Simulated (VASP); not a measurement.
# KCl (Cmmm) in VASP: single point with HSE06

Aim: the single point of KCl with HSE06.

Everything below comes from runs of VASP 6.6.1. Logs are shortened: lines on timing, memory, paths and dates and some standing lists are left out, and cuts for length are marked.

## Step 1: The cell of the first run

The structure is orthorhombic, space group Cmmm (No. 65). Conventional cell: a = 5.218 Å, b = 5.448 Å, c = 3.771 Å, α = 90.00°, β = 90.00°, γ = 90.00°. K (site symmetry mmm) has 8 Cl at 3.22 to 3.31 Å and 6 K at 3.77 Å within 4.2 Å. Within 4.2 Å of Cl (site symmetry mmm) lie 8 K at 3.22 to 3.31 Å and 6 Cl at 3.77 Å.

## Step 2: Single point, HSE06 (shear xy strain +4.3%)

File POSCAR:

```
KCl
1.0
    3.7711682906      0.0812686767      0.0000000000
    0.0812686767      3.7711682906      0.0000000000
    0.0000000000      0.0000000000      3.7711682906
K Cl
1 1
Direct
    0.0000000000      0.0000000000      0.0000000000
    0.5000000000      0.5000000000      0.5000000000
```

File INCAR.step1:

```
SYSTEM = KCl
PREC = Accurate ; ENCUT = 520
EDIFF = 1E-5 ; ISMEAR = 0
SIGMA = 0.01 ; LREAL = .False.
LASPH = .True. ; NELM = 80
ALGO = Normal ; ISIF = 2
LWAVE = .True. ; LCHARG = .False.
GGA = PE ; NBANDS = 15
KPAR = 2
```

File INCAR.step2:

```
SYSTEM = KCl
PREC = Accurate ; ENCUT = 520
EDIFF = 1E-7 ; ISMEAR = 0
SIGMA = 0.01 ; LREAL = .False.
LASPH = .True. ; NELM = 80
ALGO = Normal ; ISIF = 2
LWAVE = .False. ; LCHARG = .False.
GGA = PE ; LHFCALC = .True.
HFSCREEN = 0.2079 ; PRECFOCK = Normal
ISTART = 1 ; NBANDS = 15
KPAR = 2
```

File KPOINTS:

```
regular mesh
0
Gamma
  6 6 6
  0 0 0
```

Potentials or basis: VASP PAW PBE potentials, release 64 (K_sv, Cl).

Started as:

```sh
$ cat potpaw_PBE.64/K_sv/POTCAR potpaw_PBE.64/Cl/POTCAR > POTCAR
$ cp INCAR.step1 INCAR
$ mpirun -np 2 vasp_std > vasp.out
$ cp INCAR.step2 INCAR
$ mpirun -np 2 vasp_std > vasp.out
```

OUTCAR:

```text
SYSTEM = KCl
   PREC = Accurate
   ENCUT = 520
   EDIFF = 1E-7
   ISMEAR = 0
   LREAL = .False.
   LASPH = .True.
   NELM = 80
   ISIF = 2
   GGA = PE
   LHFCALC = .True.
   HFSCREEN = 0.2079
   PRECFOCK = Normal
   ISTART = 1

 ion  position               nearest neighbor table
   1  0.000  0.000  0.000-   2 3.22   2 3.22   2 3.22   2 3.22
   2  0.500  0.500  0.500-   1 3.22   1 3.22   1 3.22   1 3.22

  LATTYP: Found a base centered orthorhombic cell.
 ALAT       =     5.2183060778
 B/A-ratio  =     1.0440492616
 C/A-ratio  =     0.7226805470

  Lattice vectors:

 A1 = (  -0.0812686767,  -3.7711682906,   0.0000000000)
 A2 = (   3.7711682906,   0.0812686767,   0.0000000000)
 A3 = (   0.0000000000,   0.0000000000,   3.7711682906)

Analysis of symmetry for initial positions (statically):
=====================================================================
 Subroutine PRICEL returns:
 Original cell was already a primitive cell.

 Routine SETGRP: Setting up the symmetry group for a
 base centered orthorhombic supercell.

 Subroutine GETGRP returns: Found  8 space group operations
 (whereof  8 operations were pure point group operations)
 out of a pool of  8 trial point group operations.

The static configuration has the point symmetry D_2h.

Analysis of symmetry for dynamics (positions and initial velocities):
=====================================================================
 Subroutine PRICEL returns:
 Original cell was already a primitive cell.

 Routine SETGRP: Setting up the symmetry group for a
 base centered orthorhombic supercell.

 Subroutine GETGRP returns: Found  8 space group operations
 (whereof  8 operations were pure point group operations)
 out of a pool of  8 trial point group operations.

The dynamic configuration has the point symmetry D_2h.

 Subroutine INISYM returns: Found  8 space group operations
 (whereof  8 operations are pure point group operations),
 and found     1 'primitive' translations

----------------------------------------------------------------------------------------

                                     Primitive cell

  volume of cell :      53.6076

  direct lattice vectors                    reciprocal lattice vectors
     3.771168291  0.081268677  0.000000000     0.265293018 -0.005717065  0.000000000
     0.081268677  3.771168291  0.000000000    -0.005717065  0.265293018  0.000000000
     0.000000000  0.000000000  3.771168291     0.000000000  0.000000000  0.265169816

  length of vectors
     3.772043859  3.772043859  3.771168291     0.265354613  0.265354613  0.265169816

  position of ions in fractional coordinates (direct lattice)
     0.000000000  0.000000000  0.000000000
     0.500000000  0.500000000  0.500000000

  ion indices of the primitive-cell ions
   primitive index   ion index
                 1           1
                 2           2

----------------------------------------------------------------------------------------

 KPOINTS: regular mesh

Automatic generation of k-mesh.
 Grid dimensions read from file:
 generate k-points for:    6    6    6

 Generating k-lattice:

  Cartesian coordinates                     Fractional coordinates (reciprocal lattice)
     0.044215503 -0.000952844  0.000000000     0.166666667  0.000000000  0.000000000
    -0.000952844  0.044215503  0.000000000     0.000000000  0.166666667  0.000000000
     0.000000000  0.000000000  0.044194969     0.000000000  0.000000000  0.166666667

  Length of vectors
     0.044225769  0.044225769  0.044194969

  Shift w.r.t. Gamma in fractional coordinates (k-lattice)
     0.000000000  0.000000000  0.000000000

 Subroutine IBZKPT returns following result:
 ===========================================

 Found     52 irreducible k-points:

 Following reciprocal coordinates:
            Coordinates               Weight
  0.000000  0.000000  0.000000      1.000000
  0.166667 -0.000000  0.000000      4.000000
  0.333333  0.000000  0.000000      4.000000
  0.500000  0.000000  0.000000      2.000000
  0.166667  0.166667  0.000000      2.000000
  0.333333  0.166667  0.000000      4.000000
[... 16 lines left out ...]
  0.333333  0.333333  0.166667      4.000000
  0.500000  0.333333  0.166667      8.000000
 [... further k-points ...]
   k-points           NKPTS =     52   k-points in BZ     NKDIM =    216   number of bands    NBANDS=     15
   number of dos      NEDOS =    301   number of ions     NIONS =      2
   total plane-waves  NPLWV =  21952
   dimension x,y,z NGX =    28 NGY =   28 NGZ =   28
   dimension x,y,z NGXF=    56 NGYF=   56 NGZF=   56
   ions per type =               1   1
   NGX,Y,Z   is equivalent  to a cutoff of  12.34, 12.34, 12.34 a.u.
   NGXF,Y,Z  is equivalent  to a cutoff of  24.68, 24.68, 24.69 a.u.
 SYSTEM =  KCl
   PREC   = accura    normal or accurate (medium, high low for compatibility)
   ISTART =      1    job   : 0-new  1-cont  2-samecut
   ICHARG =      0    charge: 1-file 2-atom 10-const
   ISPIN  =      1    spin polarized calculation?
   LNONCOLLINEAR =      F non collinear calculations
   LSORBIT =      F    spin-orbit coupling
   LASPH  =      T    aspherical Exc in radial PAW
   ENCUT  =  520.0 eV  38.22 Ry    6.18 a.u.   7.01  7.01  7.01*2*pi/ulx,y,z
   NELM   =     80;   NELMIN=  2; NELMDL=  0     # of ELM steps
   EDIFF  = 0.1E-06   stopping-criterion for ELM
   LREAL  =      F    real-space projection
   EDIFFG = 0.1E-05   stopping-criterion for IOM
   NSW    =      0    number of steps for IOM
   IBRION =     -1    ionic relax: 0-MD 1-quasi-New 2-CG
   NFREE  =      0    steps in history (QN), initial steepest desc. (CG)
   ISIF   =      2    stress and relaxation
   ISYM   =      3    0-nonsym 1-usesym 2-fastsym
   POTIM  = 0.5000    time-step for ionic-motion
   TEBEG  =    0.0;   TEEND  =   0.0 temperature during run
   PSTRESS=    0.0 pullay stress
   NELECT =      16.0000    total number of electrons
   NUPDOWN=      -1.0000    fix difference up-down
   EMIN   =  10.00;   EMAX   =-10.00  energy-range for DOS
   EFERMI =   0.00;   METHOD = LEGACY
   ISMEAR =     0;   SIGMA  =   0.01  broadening in eV -4-tet -1-fermi 0-gaus
   EFERMI_NEDOS =   21; number of points for ismear=-14 and -15
   IALGO  =     38    algorithm
   IMIX   =      1    mixing-type and parameters
     AMIX     =   0.40;   BMIX     =  1.00
     AMIX_MAG =   1.60;   BMIX_MAG =  1.00
  volume/ion in A,a.u.               =      26.80       180.88
  Fermi-wavevector in a.u.,A,eV,Ry     =   1.094056  2.067466 16.285605  1.196958
  Thomas-Fermi vector in A             =   2.230353
   LORBIT       =      0    0 simple, 1 ext, 2 COOP (PROOUT), +10 PAW based schemes
   GGA     = PE    functional components
   LHFCALC =     T    Hartree Fock is set to
   PRECFOCK=normal    Normal, Fast or Accurate (Low or Medium for compatibility)
   ENCUT4O =  -1.0   cutoff for four orbital integrals eV
   NKREDX  =     1    reduce k-point grid by
   NKREDY  =     1    reduce k-point grid by
   NKREDZ  =     1    reduce k-point grid by
   AEXX    =    0.2500 exact exchange contribution
   HFSCREEN=    0.2079 screening length (either q_TF or 0.3 A-1)
   HFSCREENC=   0.2079 screening length for correlation (either q_TF or 0.3 A-1)
   ENCUTFOCK=  -1.0 apply spherical cutoff to Coloumb kernel
   IVDW    =     0    specifies the selected vdW correction
   LEPSILON=     F    determine dielectric tensor
   LRPA    =     F    only Hartree local field effects (RPA)
 non-spin polarized calculation
 Gauss-broadening in eV      SIGMA  =   0.01
  energy-cutoff  :      520.00
  volume of cell :       53.61
 maximum number of plane-waves:      1468
  NGX = 24; NGY = 24; NGZ = 24

 number of electron      16.0000003 magnetization

 Free energy of the ion-electron system (eV)
  ---------------------------------------------------
  ext. energy  EPLUGINS =         0.00000000
  ---------------------------------------------------
  free energy    TOTEN  =        -7.71220675 eV

  energy without entropy =       -7.71220675  energy(sigma->0) =       -7.71220675

 E-fermi :  -1.4479     XC(G=0):  -6.9182

 val. band max:       -1.5152125975   @ k =   0.5000   0.5000   0.0000
 cond. band min:       4.8518803118   @ k =   0.0000   0.0000   0.0000
 fundamental gap:      6.3670929094
 Fermi energy:        -1.4478949177

 k-point     1 :       0.0000    0.0000    0.0000
  band No.  band energies     occupation
      1     -31.5951      2.00000
      2     -15.3791      2.00000
      3     -13.6194      2.00000
      4     -13.6154      2.00000
      5     -13.6129      2.00000
      6      -1.7686      2.00000
      7      -1.7451      2.00000
      8      -1.7184      2.00000
      9       4.8519      0.00000
     10       6.4377      0.00000
     11       6.4510      0.00000
     12      10.9929      0.00000
     13      11.0946      0.00000
     14      11.2754      0.00000
     15      14.1807      0.00000

 k-point     2 :       0.1667   -0.0000    0.0000
  band No.  band energies     occupation
      1     -31.5889      2.00000
      2     -15.4120      2.00000
      3     -13.6087      2.00000
      4     -13.6054      2.00000
      5     -13.5872      2.00000
      6      -2.2786      2.00000
      7      -1.7485      2.00000
      8      -1.7464      2.00000
      9       5.5011      0.00000
     10       6.6953      0.00000
     11       7.0675      0.00000
     12      10.9855      0.00000
     13      10.9891      0.00000
     14      11.3188      0.00000
     15      13.0341      0.00000
[... 365 lines left out ...]
      3     -13.7950      2.00000
      4     -13.7046      2.00000
      5     -13.6093      2.00000
      6      -2.8190      2.00000
      7      -2.6579      2.00000
      8      -2.0252      2.00000
      9       7.2581      0.00000
     10       8.2232      0.00000
     11       9.1073      0.00000
     12       9.1446      0.00000
     13      10.1164      0.00000
     14      10.2288      0.00000
     15      13.0754      0.00000

 k-point    24 :       0.5000    0.3333    0.1667
  band No.  band energies     occupation
      1     -31.5477      2.00000
      2     -15.1359      2.00000
      3     -13.8052      2.00000
      4     -13.7627      2.00000
      5     -13.6224      2.00000
      6      -3.0415      2.00000
      7      -2.6638      2.00000
      8      -1.9820      2.00000
      9       7.0145      0.00000
     10       8.2338      0.00000
     11       8.8753      0.00000
     12       9.4163      0.00000
     13      10.5088      0.00000
     14      10.9133      0.00000
     15      12.9683      0.00000

 [... further k-points ...]

------------------------ aborting loop because EDIFF is reached ----------------------------------------

  FORCE on cell =-STRESS in cart. coord.  units (eV):
  Direction    XX          YY          ZZ          XY          YZ          ZX
  --------------------------------------------------------------------------------------
  -------------------------------------------------------------------------------------
  Total        0.2375190      0.2375190      0.2406025     -0.1017163      0.0000000      0.0000000
  in kB        7.0987665      7.0987665      7.1909242     -3.0400098      0.0000000      0.0000000
  external PRESSURE =       7.1294857 kB  Pullay stress =       0.0000000 kB

 VOLUME and BASIS-vectors are now :
 -----------------------------------------------------------------------------
  energy-cutoff  :      520.00
  volume of cell :       53.61
      direct lattice vectors                 reciprocal lattice vectors
     3.771168291  0.081268677  0.000000000     0.265293018 -0.005717065  0.000000000
     0.081268677  3.771168291  0.000000000    -0.005717065  0.265293018  0.000000000
     0.000000000  0.000000000  3.771168291     0.000000000  0.000000000  0.265169816

 POSITION                                       TOTAL-FORCE (eV/Angst)
 -----------------------------------------------------------------------------------
      0.00000      0.00000      0.00000        -0.000000      0.000000      0.000000
      1.92622      1.92622      1.88558         0.000000      0.000000      0.000000
 -----------------------------------------------------------------------------------
    total drift:                               -0.000002     -0.000002      0.000000

  FREE ENERGIE OF THE ION-ELECTRON SYSTEM (eV)
  ---------------------------------------------------
  free  energy   TOTEN  =        -7.7122067535 eV

  energy  without entropy=       -7.7122067535  energy(sigma->0) =       -7.71220675
```

Run time: 31 min. Hardware: 2 MPI ranks of Intel Xeon Platinum 8488C (Sapphire Rapids), shared host; peak memory 0.3 GiB.

Results:

| Property | Result |
| --- | --- |
| Free energy | -7.7122 eV |
| Pressure | 0.7 GPa |
| Band gap on the k mesh | 6.37 eV (least direct gap 6.57 eV) |

Stress tensor (GPa, compression positive):
```
 0.71 -0.30  0.00
-0.30  0.71  0.00
 0.00  0.00  0.72
```

Caveat: the cell differs from its parent crystal (shear xy strain +4.3%); the structure was generated, so it needn't be the stable form of KCl; the PAW data sets were made with another functional, which shifts forces and pressure a little. A k mesh can miss the band edges.
